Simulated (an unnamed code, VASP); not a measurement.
## One calculation of Ga36HN36Cl, two programs

```xyz
74
Lattice="9.5670 0.0000 0.0000 0.0000 10.3700 0.0000 0.0000 0.0000 21.9441" Properties=species:S:1:pos:R:3 pbc="T T T"
Ga    1.5945    0.0000    2.5000
Ga    0.0000    2.5925    3.4206
Ga   -0.0036    0.0592    5.2978
Ga    1.5921    2.6764    6.1650
Ga    1.5513    0.0402    8.0731
Ga    0.0006    2.8141    8.7154
Ga    1.5945    5.1850    2.5000
Ga    0.0000    7.7775    3.4206
Ga   -0.0022    5.2586    5.2978
Ga    1.6109    7.8339    6.2034
Ga    1.5870    5.2515    8.1386
Ga    0.0132    7.9839    8.7363
Ga    4.7835    0.0000    2.5000
Ga    3.1890    2.5925    3.4206
Ga    3.1888    0.0702    5.2832
Ga    4.7863    2.6761    6.1647
Ga    4.8260    0.0398    8.0748
Ga    3.1890    2.8262    8.6829
Ga    4.7835    5.1850    2.5000
Ga    3.1890    7.7775    3.4206
Ga    3.1892    5.2534    5.2980
Ga    4.7672    7.8347    6.2025
Ga    4.7910    5.2519    8.1374
Ga    3.1898    7.8186    9.0413
Ga    7.9725    0.0000    2.5000
Ga    6.3780    2.5925    3.4206
Ga    6.3812    0.0592    5.2984
Ga    7.9725    2.6674    6.1731
Ga    7.9720    0.0396    8.1582
Ga    6.3772    2.8155    8.7156
Ga    7.9725    5.1850    2.5000
Ga    6.3780    7.7775    3.4206
Ga    6.3806    5.2589    5.2974
Ga    7.9724    7.8469    6.1810
Ga    7.9728    5.2337    8.1450
Ga    6.3640    7.9822    8.7363
N     1.5945    1.9547    2.5000
N     0.0000    4.5472    3.4206
N     0.0002    2.0005    5.3267
N     1.5915    4.6163    6.1854
N     1.5949    1.9812    8.0856
N     0.0012    4.6177    8.9538
N     1.5945    7.1397    2.5000
N     0.0000    9.7322    3.4206
N     0.0048    7.1985    5.3314
N     1.6051    9.7893    6.1873
N     1.6142    7.1995    8.0911
N     0.0083    9.8003    8.9700
N     4.7835    1.9547    2.5000
N     3.1890    4.5472    3.4206
N     3.1891    2.0078    5.3262
N     4.7868    4.6158    6.1851
N     4.7836    1.9812    8.0860
N     3.1891    4.6201    8.9165
N     4.7835    7.1397    2.5000
N     3.1890    9.7322    3.4206
N     3.1889    7.1908    5.3180
N     4.7726    9.7899    6.1877
N     4.7636    7.1997    8.0882
N     3.1884    9.7772    8.9135
N     7.9725    1.9547    2.5000
N     6.3780    4.5472    3.4206
N     6.3782    2.0004    5.3263
N     7.9724    4.6123    6.1896
N     7.9721    1.9867    8.0928
N     6.3770    4.6192    8.9545
N     7.9725    7.1397    2.5000
N     6.3780    9.7322    3.4206
N     6.3732    7.1986    5.3311
N     7.9724    9.7949    6.2016
N     7.9727    7.1813    8.1034
N     6.3693    9.7987    8.9694
Cl    3.2045    7.4222   11.1952
H     3.1868   10.0790    9.8940
```

Alike in both runs: task single point; functional PBEsol; k mesh 1 × 1 × 1; occupations gaussian, width 0.03 eV; no spin polarisation.

|  | VASP | unnamed code |
| --- | --- | --- |
| version | VASP 6.6.1 | unnamed code |
| potentials or method | VASP PAW PBE potentials, release 64 (Ga_d, N, Cl, H) | scalar-relativistic, plane waves, PAW |
| plane-wave cutoff (eV) | 520 | 420 |
| valence electrons in the cell | 656 | 656 |

```csv
,VASP,unnamed code,unnamed code less VASP
rms of the force components (eV/Å),0.554,0.551,-0.0031
```

VASP's potentials were made for PBE, not for PBEsol. With one functional, cell and mesh, what is left measures potentials, basis and numerics.

How long it took:

|  | VASP | unnamed code |
| --- | --- | --- |
| wall time | not given | 6.3 s |
| run on | 1 core | 8 threads |
| processor | AMD EPYC 7R13 | Intel Xeon 6975P-C (Granite Rapids) |
| launch command | `mpirun -np 1 vasp_gam > vasp.out` | `dft run input.yaml --threads 8 --pin off --max-ram 15360MiB --backend cpu --events-out ev --progress --plain --runs-dir out` |

Each run was timed once on a host shared with other jobs, which can slow it. A time includes anything else that the run computed. The unnamed code was a development build.
